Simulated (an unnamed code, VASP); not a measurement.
One calculation of MnO2, two programs

INCAR

```
SYSTEM = MnO2
PREC = Accurate ; ENCUT = 700
EDIFF = 1E-6 ; ISMEAR = -5
SIGMA = 0.1 ; LREAL = .FALSE.
LASPH = .TRUE. ; NELM = 200
ALGO = Normal ; ISIF = 2
LWAVE = .FALSE. ; LCHARG = .FALSE.
ISPIN = 2 ; MAGMOM = 3 0 0
LORBIT = 11 ; LMAXMIX = 4
GGA = PE ; NBANDS = 24
GGA_COMPAT = .FALSE.
```

Contents of KPOINTS:

```
Automatic mesh
0
G
  14 14 6
  0 0 0
```

Contents of POSCAR:

```
MnO2
1.0
    2.8768068094      0.0000000000      0.0000000000
   -1.4384034047      2.4913877787      0.0000000000
    0.0000000000      0.0000000000      5.4464523635
Mn O
1 2
Direct
    0.0000000000      0.0000000000      0.0000000000
    0.3333333333      0.6666666667      0.1753671606
    0.6666666667      0.3333333333      0.8246328394
```

Input for the unnamed code:

```yaml
crystal:
  lattice:
    - [2.876806809388, 0.0, 0.0]
    - [-1.438403404694, 2.49138777871, 0.0]
    - [0.0, 0.0, 5.4464523635]
  atoms:
    - { symbol: Mn, position: [0.0, 0.0, 0.0], spin: 3.0 }
    - { symbol: O, position: [0.3333333333333, 0.6666666666667, 0.1753671606] }
    - { symbol: O, position: [0.6666666666667, 0.3333333333333, 0.8246328394] }
basis:
  ecutwfc: 420
  ecutrho_ratio: 4
kpoints:
  mp_grid: { grid: [14, 14, 6] }
hamiltonian:
  xc: pbe
scf:
  occupations: { method: tetrahedron }
  algorithm: density_mixing
  mixing: { algorithm: anderson, beta: 0.05, ndim: 8 }
output:
  forces: true
  stress: true
  write_density: true
  write_potential: true
  elf: true
  volumetric_format: npy
magnetization:
  spin_polarized: true
```

Alike in both runs: task single point; functional PBE; k mesh 14 × 14 × 6; occupations tetrahedron; collinear spin.

|  | VASP | unnamed code |
| --- | --- | --- |
| version | VASP 6.6.1 | unnamed code |
| potentials or method | VASP PAW PBE potentials, release 64 (Mn_sv, O) | scalar-relativistic, plane waves, PAW |
| plane-wave cutoff (eV) | 700 | 420 |
| valence electrons in the cell | 27 | 27 |

```tsv
	VASP	unnamed code	unnamed code less VASP
gap on the k mesh at the Fermi level (eV)	1.02	1.02	+0.009
pressure (GPa)	-0.5	0.0	+0.48
traceless stress, the component that is largest in VASP (GPa)	-0.11	0.01	+0.124
rms of the force components (eV/Å)	0.009	0.000	-0.0093
net moment per atom (μB)	1.00	1.00	0.000
size of the moment on the site where the two differ most (μB)	2.74	2.52	-0.226
```

Site moments also hang on the region over which each program counts them. Atom by atom the forces differ by 0.009 eV/Å (rms over components). With one functional, cell and mesh, what is left measures potentials, basis and numerics. The unnamed code's warnings: band table not solved further, stability check not made, tetrahedron derivatives may miss energy slope.

Run times:

- unnamed code: 18 s of wall time on 2 threads of an Arm Neoverse V2, started by `dft run input.yaml --threads 2 --pin off --max-ram 2662MiB --backend cpu --events-out ev --progress --plain --runs-dir out`.

Each run was timed once on a host shared with other jobs, which can slow it. A time includes anything else that the run computed. The unnamed code was a development build.
